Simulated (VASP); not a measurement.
A run of VASP 6.6.1 is set up as follows.

The input INCAR:

```
SYSTEM = SnS2
PREC     = Accurate       ! precision mode
ENCUT    = 500            ! plane-wave cutoff, eV
EDIFF    = 1E-6           ! SCF threshold, eV
ISMEAR   = -1             ! smearing method
SIGMA    = 0.05           ! smearing width, eV
LREAL    = .False.        ! projectors in reciprocal space
LASPH    = .True.         ! aspherical terms in the spheres
NELM     = 120            ! most SCF steps
ALGO     = Normal         ! electronic algorithm
ISIF     = 2              ! what is computed and relaxed
LWAVE    = .False.        ! write WAVECAR
LCHARG   = .False.        ! write CHGCAR
GGA      = RE             ! functional
NBANDS   = 20             ! bands
GGA_COMPAT= .False.
```

Contents of KPOINTS:

```
Automatic mesh
0
Gamma
  6 6 3
  0 0 0
```

Contents of POSCAR:

```
SnS2
1.0
    3.6390000000      0.0303250000      0.0000000000
   -1.7932377833      3.1363035000      0.0000000000
    0.0000000000      0.0000000000      5.8680000000
Sn S
1 2
Direct
    0.0000000000      0.0000000000      0.0000000000
    0.3333333333      0.6666666667      0.2500000000
    0.6666666667      0.3333333333      0.7500000000
```

Potentials or basis: VASP PAW PBE potentials, release 64 (Sn_d, S).

Launch:

```bash
$ cat potpaw_PBE.64/Sn_d/POTCAR potpaw_PBE.64/S/POTCAR > POTCAR
$ mpirun -np 1 vasp_std > vasp.out
```

(1) Estimate the band gap on the k mesh.

(2) Predict the pressure.

(3) Predict the largest force.

Answers

(1) 1.45 eV (least direct gap 2.05 eV).

(2) 5.7 GPa.

(3) 0.246 eV/Å.

Caveat: the cell stands under pressure; the PAW data sets were made with another functional, which shifts forces and pressure a little; spin-orbit coupling is left out, which moves the levels of the heavy elements.

The revPBE single point behind this (3 atoms in its input) needed 54 s of wall time on one MPI rank of AMD EPYC 7R13 (Zen 3). The host was shared with other jobs.
